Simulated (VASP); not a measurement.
# HfRu (Pm-3m) in VASP: a series of runs

HfRu is run at these levels: LDA; tasks: single point.

Program: VASP 6.6.1. These are calculated values, not measurements. Logs are shortened: lines on timing, memory, paths and dates and some standing lists are left out, and cuts for length are marked.

## 1. The cell of the first run

The structure is cubic, space group Pm-3m (No. 221). Conventional cell: a = 3.193 Å, b = 3.193 Å, c = 3.193 Å, α = 90.00°, β = 90.00°, γ = 90.00°. Hf (site symmetry m-3m) has 8 Ru at 2.76 Å and 6 Hf at 3.19 Å within 3.6 Å. Ru (site symmetry m-3m) has 8 Hf at 2.76 Å and 6 Ru at 3.19 Å within 3.6 Å.

## 2. Single point, LDA

Input file INCAR:

```
SYSTEM = HfRu
PREC = Accurate
ENCUT = 500
EDIFF = 1E-6
ISMEAR = 0
SIGMA = 0.05
LREAL = .FALSE.
LASPH = .TRUE.
NELM = 120
ALGO = Normal
ISIF = 2
LWAVE = .FALSE.
LCHARG = .FALSE.
GGA = CA
NBANDS = 19
GGA_COMPAT = .FALSE.
```

Input file KPOINTS:

```
regular mesh
0
G
  12 12 12
  0 0 0
```

Input file POSCAR:

```
HfRu
1.0
    3.1925503158      0.0000000000      0.0000000000
    0.0000000000      3.1925503158      0.0000000000
    0.0000000000      0.0000000000      3.1925503158
Hf Ru
1 1
Direct
    0.0000000000      0.0000000000      0.0000000000
    0.5000000000      0.5000000000      0.5000000000
```

Potentials or basis: VASP PAW LDA potentials, release 64 (Hf_pv, Ru_pv).

On the command line:

```console
> cat potpaw_LDA.64/Hf_pv/POTCAR potpaw_LDA.64/Ru_pv/POTCAR > POTCAR
> mpirun -np 1 vasp_std > vasp.out
```

OUTCAR:

```text
SYSTEM = HfRu
   PREC = Accurate
   ENCUT = 500
   EDIFF = 1E-6
   ISMEAR = 0
   LREAL = .FALSE.
   LASPH = .TRUE.
   NELM = 120
   ISIF = 2
   GGA = CA

 ion  position               nearest neighbor table
   1  0.000  0.000  0.000-   2 2.76   2 2.76   2 2.76   2 2.76   2 2.76   2 2.76   2 2.76   2 2.76

   2  0.500  0.500  0.500-   1 2.76   1 2.76   1 2.76   1 2.76   1 2.76   1 2.76   1 2.76   1 2.76

  LATTYP: Found a simple cubic cell.
 ALAT       =     3.1925503158

  Lattice vectors:

 A1 = (   3.1925503158,   0.0000000000,   0.0000000000)
 A2 = (   0.0000000000,   3.1925503158,   0.0000000000)
 A3 = (   0.0000000000,   0.0000000000,   3.1925503158)

Analysis of symmetry for initial positions (statically):
=====================================================================
 Subroutine PRICEL returns:
 Original cell was already a primitive cell.

 Routine SETGRP: Setting up the symmetry group for a
 simple cubic supercell.

 Subroutine GETGRP returns: Found 48 space group operations
 (whereof 48 operations were pure point group operations)
 out of a pool of 48 trial point group operations.

The static configuration has the point symmetry O_h .

Analysis of symmetry for dynamics (positions and initial velocities):
=====================================================================
 Subroutine PRICEL returns:
 Original cell was already a primitive cell.

 Routine SETGRP: Setting up the symmetry group for a
 simple cubic supercell.

 Subroutine GETGRP returns: Found 48 space group operations
 (whereof 48 operations were pure point group operations)
 out of a pool of 48 trial point group operations.

The dynamic configuration has the point symmetry O_h .

 Subroutine INISYM returns: Found 48 space group operations
 (whereof 48 operations are pure point group operations),
 and found     1 'primitive' translations

----------------------------------------------------------------------------------------

                                     Primitive cell

  volume of cell :      32.5397

  direct lattice vectors                    reciprocal lattice vectors
     3.192550316  0.000000000  0.000000000     0.313229206  0.000000000  0.000000000
     0.000000000  3.192550316  0.000000000     0.000000000  0.313229206  0.000000000
     0.000000000  0.000000000  3.192550316     0.000000000  0.000000000  0.313229206

  length of vectors
     3.192550316  3.192550316  3.192550316     0.313229206  0.313229206  0.313229206

  position of ions in fractional coordinates (direct lattice)
     0.000000000  0.000000000  0.000000000
     0.500000000  0.500000000  0.500000000

  ion indices of the primitive-cell ions
   primitive index   ion index
                 1           1
                 2           2

----------------------------------------------------------------------------------------

 KPOINTS: regular mesh

Automatic generation of k-mesh.
 Grid dimensions read from file:
 generate k-points for:   12   12   12

 Generating k-lattice:

  Cartesian coordinates                     Fractional coordinates (reciprocal lattice)
     0.026102434  0.000000000  0.000000000     0.083333333  0.000000000  0.000000000
     0.000000000  0.026102434  0.000000000     0.000000000  0.083333333  0.000000000
     0.000000000  0.000000000  0.026102434     0.000000000  0.000000000  0.083333333

  Length of vectors
     0.026102434  0.026102434  0.026102434

  Shift w.r.t. Gamma in fractional coordinates (k-lattice)
     0.000000000  0.000000000  0.000000000

 Subroutine IBZKPT returns following result:
 ===========================================

 Found     84 irreducible k-points:

 Following reciprocal coordinates:
            Coordinates               Weight
  0.000000  0.000000  0.000000      1.000000
  0.083333  0.000000  0.000000      6.000000
  0.166667  0.000000  0.000000      6.000000
  0.250000  0.000000  0.000000      6.000000
  0.333333  0.000000  0.000000      6.000000
  0.416667  0.000000  0.000000      6.000000
[... 16 lines left out ...]
  0.333333  0.333333  0.000000     12.000000
  0.416667  0.333333  0.000000     24.000000
 [... further k-points ...]
   k-points           NKPTS =     84   k-points in BZ     NKDIM =     84   number of bands    NBANDS=     19
   number of dos      NEDOS =    301   number of ions     NIONS =      2
   total plane-waves  NPLWV =  13824
   dimension x,y,z NGX =    24 NGY =   24 NGZ =   24
   dimension x,y,z NGXF=    48 NGYF=   48 NGZF=   48
   ions per type =               1   1
   NGX,Y,Z   is equivalent  to a cutoff of  12.50, 12.50, 12.50 a.u.
   NGXF,Y,Z  is equivalent  to a cutoff of  25.00, 25.00, 25.00 a.u.
 SYSTEM =  HfRu
   PREC   = accura    normal or accurate (medium, high low for compatibility)
   ISTART =      0    job   : 0-new  1-cont  2-samecut
   ICHARG =      2    charge: 1-file 2-atom 10-const
   ISPIN  =      1    spin polarized calculation?
   LNONCOLLINEAR =      F non collinear calculations
   LSORBIT =      F    spin-orbit coupling
   LASPH  =      T    aspherical Exc in radial PAW
   ENCUT  =  500.0 eV  36.75 Ry    6.06 a.u.   5.82  5.82  5.82*2*pi/ulx,y,z
   NELM   =    120;   NELMIN=  2; NELMDL= -5     # of ELM steps
   EDIFF  = 0.1E-05   stopping-criterion for ELM
   LREAL  =      F    real-space projection
   EDIFFG = 0.1E-04   stopping-criterion for IOM
   NSW    =      0    number of steps for IOM
   IBRION =     -1    ionic relax: 0-MD 1-quasi-New 2-CG
   NFREE  =      0    steps in history (QN), initial steepest desc. (CG)
   ISIF   =      2    stress and relaxation
   ISYM   =      2    0-nonsym 1-usesym 2-fastsym
   POTIM  = 0.5000    time-step for ionic-motion
   TEBEG  =    0.0;   TEEND  =   0.0 temperature during run
   PSTRESS=    0.0 pullay stress
   NELECT =      24.0000    total number of electrons
   NUPDOWN=      -1.0000    fix difference up-down
   EMIN   =  10.00;   EMAX   =-10.00  energy-range for DOS
   EFERMI =   0.00;   METHOD = LEGACY
   ISMEAR =     0;   SIGMA  =   0.05  broadening in eV -4-tet -1-fermi 0-gaus
   EFERMI_NEDOS =   21; number of points for ismear=-14 and -15
   IALGO  =     38    algorithm
   IMIX   =      4    mixing-type and parameters
     AMIX     =   0.40;   BMIX     =  1.00
     AMIX_MAG =   1.60;   BMIX_MAG =  1.00
  volume/ion in A,a.u.               =      16.27       109.79
  Fermi-wavevector in a.u.,A,eV,Ry     =   1.479134  2.795158 29.767331  2.187837
  Thomas-Fermi vector in A             =   2.593329
   LORBIT       =      0    0 simple, 1 ext, 2 COOP (PROOUT), +10 PAW based schemes
   GGA     = CA    functional components
   LHFCALC =     F    Hartree Fock is set to
   AEXX    =    0.0000 exact exchange contribution
   IVDW    =     0    specifies the selected vdW correction
   LEPSILON=     F    determine dielectric tensor
   LRPA    =     F    only Hartree local field effects (RPA)
 non-spin polarized calculation
 Gauss-broadening in eV      SIGMA  =   0.05
  energy-cutoff  :      500.00
  volume of cell :       32.54
 maximum number of plane-waves:       844
 NGX is ok and might be reduce to    24

 number of electron      23.9999997 magnetization

 Free energy of the ion-electron system (eV)
  ---------------------------------------------------
  ext. energy  EPLUGINS =         0.00000000
  ---------------------------------------------------
  free energy    TOTEN  =       -22.97199681 eV

  energy without entropy =      -22.97141450  energy(sigma->0) =      -22.97170565

 E-fermi :   8.8856     XC(G=0): -13.1465

 val. band max:        8.8825163264   @ k =   0.5000   0.5000   0.0000
 cond. band min:       8.8876758927   @ k =   0.5000   0.5000   0.0833
 fundamental gap:      0.0051595662
 Fermi energy:         8.8855759701

 k-point     1 :       0.0000    0.0000    0.0000
  band No.  band energies     occupation
      1     -33.5980      2.00000
      2     -33.5980      2.00000
      3     -33.5980      2.00000
      4     -21.3561      2.00000
      5     -21.3561      2.00000
      6     -21.3561      2.00000
[... 11 lines left out ...]
     18      17.6385      0.00000
     19      17.6385      0.00000

 k-point     2 :       0.0833    0.0000    0.0000
  band No.  band energies     occupation
      1     -33.6043      2.00000
      2     -33.5970      2.00000
      3     -33.5970      2.00000
      4     -21.3887      2.00000
      5     -21.3555      2.00000
      6     -21.3555      2.00000
[... 11 lines left out ...]
     18      17.1656      0.00000
     19      18.4580      0.00000

 k-point     3 :       0.1667    0.0000    0.0000
  band No.  band energies     occupation
      1     -33.6215      2.00000
      2     -33.5943      2.00000
      3     -33.5943      2.00000
      4     -21.4768      2.00000
      5     -21.3540      2.00000
      6     -21.3540      2.00000
[... 11 lines left out ...]
     18      16.1216      0.00000
     19      19.4715      0.00000

 k-point     4 :       0.2500    0.0000    0.0000
  band No.  band energies     occupation
      1     -33.6450      2.00000
      2     -33.5906      2.00000
      3     -33.5906      2.00000
      4     -21.5948      2.00000
      5     -21.3519      2.00000
      6     -21.3519      2.00000
[... 11 lines left out ...]
     18      15.1567      0.00000
     19      19.4688      0.00000

 k-point     5 :       0.3333    0.0000    0.0000
  band No.  band energies     occupation
      1     -33.6683      2.00000
      2     -33.5868      2.00000
      3     -33.5868      2.00000
      4     -21.7104      2.00000
      5     -21.3497      2.00000
      6     -21.3497      2.00000
[... 11 lines left out ...]
     18      14.8094      0.00000
     19      19.4688      0.00000
[... 334 lines left out ...]
      2     -33.6412      2.00000
      3     -33.5789      2.00000
      4     -21.7427      2.00000
      5     -21.5377      2.00000
      6     -21.3259      2.00000
[... 11 lines left out ...]
     18      15.5213      0.00000
     19      19.5651      0.00000

 k-point    22 :       0.5000    0.2500    0.0000
  band No.  band energies     occupation
      1     -33.6950      2.00000
      2     -33.6411      2.00000
      3     -33.5780      2.00000
      4     -21.7690      2.00000
      5     -21.5344      2.00000
      6     -21.3241      2.00000
[... 11 lines left out ...]
     18      15.3795      0.00000
     19      19.4734      0.00000

 k-point    23 :       0.3333    0.3333    0.0000
  band No.  band energies     occupation
      1     -33.6733      2.00000
      2     -33.6656      2.00000
      3     -33.5783      2.00000
      4     -21.6645      2.00000
      5     -21.6284      2.00000
      6     -21.3216      2.00000
[... 11 lines left out ...]
     18      15.8619      0.00000
     19      19.7386      0.00000

 k-point    24 :       0.4167    0.3333    0.0000
  band No.  band energies     occupation
      1     -33.6897      2.00000
      2     -33.6696      2.00000
      3     -33.5763      2.00000
      4     -21.7176      2.00000
      5     -21.6297      2.00000
      6     -21.3147      2.00000
[... 11 lines left out ...]
     18      15.4752      0.00000
     19      19.7369      0.00000

 [... further k-points ...]

------------------------ aborting loop because EDIFF is reached ----------------------------------------

  FORCE on cell =-STRESS in cart. coord.  units (eV):
  Direction    XX          YY          ZZ          XY          YZ          ZX
  --------------------------------------------------------------------------------------
  -------------------------------------------------------------------------------------
  Total       -0.5170088     -0.5170088     -0.5170088      0.0000000      0.0000000      0.0000000
  in kB      -25.4562999    -25.4562999    -25.4562999      0.0000000      0.0000000      0.0000000
  external PRESSURE =     -25.4562999 kB  Pullay stress =       0.0000000 kB

 VOLUME and BASIS-vectors are now :
 -----------------------------------------------------------------------------
  energy-cutoff  :      500.00
  volume of cell :       32.54
      direct lattice vectors                 reciprocal lattice vectors
     3.192550316  0.000000000  0.000000000     0.313229206  0.000000000  0.000000000
     0.000000000  3.192550316  0.000000000     0.000000000  0.313229206  0.000000000
     0.000000000  0.000000000  3.192550316     0.000000000  0.000000000  0.313229206

 POSITION                                       TOTAL-FORCE (eV/Angst)
 -----------------------------------------------------------------------------------
      0.00000      0.00000      0.00000         0.000000      0.000000      0.000000
      1.59628      1.59628      1.59628         0.000000      0.000000      0.000000
 -----------------------------------------------------------------------------------
    total drift:                                0.000000     -0.000000     -0.000000

  FREE ENERGIE OF THE ION-ELECTRON SYSTEM (eV)
  ---------------------------------------------------
  free  energy   TOTEN  =       -22.9719968050 eV

  energy  without entropy=      -22.9714145009  energy(sigma->0) =      -22.97170565
```

Wall time 38 s (1 thread of Intel Xeon 8481C, shared host); peak memory 0.16 GiB.

What came out:

```yaml
Free_energy: -22.9720 eV
Pressure: -2.5 GPa
Band_gap_on_the_k_mesh: zero (bands 12 and 13 overlap by 1.70 eV)
```

Caveat: spin-orbit coupling is left out, which moves the levels of the heavy elements.

## 3. Single point, LDA

This run uses another cell than the first one, of 15.77 Å³/atom.

Input file INCAR:

```
ALGO = Normal
EDIFF = 1E-6
ENCUT = 500
GGA = CA
GGA_COMPAT = False
ISIF = 2
ISMEAR = 0
LASPH = True
LCHARG = True
LELF = True
LREAL = False
LVHAR = True
LWAVE = False
NBANDS = 19
NELM = 120
PREC = Accurate
SIGMA = 0.05
```

Input file KPOINTS:

```
k-points
0
Gamma
  12 12 12
```

Input file POSCAR:

```
HfRu
1.0
    3.1592921648      0.0000000000      0.0000000000
    0.0000000000      3.1592921648      0.0000000000
    0.0000000000      0.0000000000      3.1592921648
Hf Ru
1 1
Direct
    0.0000000000      0.0000000000      0.0000000000
    0.5000000000      0.5000000000      0.5000000000
```

Potentials or basis: VASP PAW LDA potentials, release 64 (Hf_pv, Ru_pv).

On the command line:

```console
> cat potpaw_LDA.64/Hf_pv/POTCAR potpaw_LDA.64/Ru_pv/POTCAR > POTCAR
> mpirun -np 1 vasp_std > vasp.out
```

Wall time 26 s (1 thread of Intel Xeon 8481C, shared host); peak memory 0.17 GiB.

Results (log left out):

```yaml
Free_energy: -22.9648 eV
Pressure: 4.9 GPa
Band_gap_on_the_k_mesh: zero (bands 12 and 13 overlap by 1.78 eV)
```

Levels at points of the mesh, in eV from the Fermi level:
```csv
k point,band 9,band 10,band 11,band 12,band 13,band 14,band 15,band 16
"(0.00, 0.00, 0.00)",-5.49,-1.83,-1.83,-1.83,2.13,2.13,6.02,6.02
"(0.50, 0.00, 0.00)",-3.67,-1.94,-1.94,-1.24,-1.03,1.32,1.40,1.40
"(0.50, 0.50, 0.00)",-3.52,-3.52,-0.02,0.75,1.52,1.52,2.96,6.05
"(0.50, 0.50, 0.50)",-3.13,-2.05,-2.05,-2.05,0.06,0.06,6.62,6.62
```

Caveat: the cell stands under pressure; spin-orbit coupling is left out, which moves the levels of the heavy elements.
